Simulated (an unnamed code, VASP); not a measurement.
## Mg2C in VASP and in the unnamed code

```
CELL_PARAMETERS angstrom
0.00000 2.87279 2.71999
2.87279 0.00000 2.71999
2.87279 2.87279 0.00000
ATOMIC_POSITIONS crystal
C 0.00000 0.00000 0.00000
Mg 0.25000 0.25000 0.25000
Mg 0.75000 0.75000 0.75000
```

Change from the starting cell: epitaxial_xy strain +6.0%.

Alike in both runs: task single point; functional PBE; k mesh 8 × 8 × 8; occupations fermi-dirac, width 0.02 eV; no spin polarisation.

```csv
,VASP,unnamed code
version,VASP 6.6.1,unnamed code
potentials or method,"VASP PAW PBE potentials, release 64 (C, Mg_sv)","plane waves, PAW"
plane-wave cutoff (eV),840,420
valence electrons in the cell,24,24
```

|  | VASP | unnamed code | unnamed code less VASP |
| --- | --- | --- | --- |
| pressure (GPa) | -7.4 | -7.2 | +0.25 |
| traceless stress, the component that is largest in VASP (GPa) | 8.52 | 8.53 | +0.009 |

How long it took:

- unnamed code: 1.4 s of wall time on 4 threads of an Arm Neoverse N1, started by `dft run input.yaml --threads 4 --pin off --max-ram 3686MiB --backend cpu --events-out ev --progress --plain --runs-dir out`.

Each time is that of a single run on a shared host, so it is rough. A time includes anything else that the run computed. The unnamed code was a development build. These times show the scale of the cost.
